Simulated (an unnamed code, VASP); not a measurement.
# One calculation of HC10, two programs

```
C H
1.0
     8.54367    0.00000    0.00000
    -2.13592    8.61105    0.00000
     0.00000    0.00000   22.77880
C H
20 2
Cartesian
  -1.4239 8.4345 4.0000
  2.8479 8.4345 4.0000
  1.4239 8.4345 4.0000
  5.6958 8.4345 4.0000
  0.7120 8.2579 5.2205
  4.9838 8.2579 5.2205
  -0.7120 8.2579 5.2205
  3.5599 8.2579 5.2205
  -1.4327 8.0805 6.4391
  2.8391 8.0805 6.4391
  1.4327 8.0805 6.4391
  5.7046 8.0805 6.4391
  0.6980 7.9021 7.6634
  4.9698 7.9021 7.6634
  -0.6980 7.9021 7.6634
  3.5739 7.9021 7.6634
  -1.5150 7.7396 8.7788
  2.7568 7.7396 8.7788
  1.5150 7.7396 8.7788
  5.7869 7.7396 8.7788
  1.3384 1.9989 10.8288
  2.5194 1.9989 10.8288
```

Alike in both runs: task single point; functional PBE; k mesh 4 × 3 × 1; occupations gaussian, width 0.1 eV; no spin polarisation.

```csv
,VASP,unnamed code
version,VASP 6.6.1,unnamed code
potentials or method,"VASP PAW PBE potentials, release 64 (C, H)","scalar-relativistic, plane waves, PAW"
plane-wave cutoff (eV),520,420
valence electrons in the cell,82,82
```

|  | VASP | unnamed code | unnamed code less VASP |
| --- | --- | --- | --- |
| gap on the k mesh at the Fermi level (eV) | 0.26 | 0.26 | +0.001 |
| least direct gap on the mesh (eV) | 0.36 | 0.36 | -0.007 |
| rms of the force components (eV/Å) | 1.911 | 1.917 | +0.0067 |

Atom by atom the forces differ by 0.024 eV/Å (rms over components). The functional is the same, so the differences come from potentials, cutoffs and numerics. The unnamed code's warnings: xc potential rough in thin density.

Cost of the runs:

- unnamed code: 112 s of wall time on 2 threads of an Arm Neoverse N1, started by `dft run input.yaml --threads 2 --pin off --max-ram 6144MiB --backend cpu --events-out ev --progress --plain --runs-dir out`.

Each time is that of a single run on a host shared with other jobs, which can slow it. A time includes anything else that the run computed. The unnamed code was a development build.
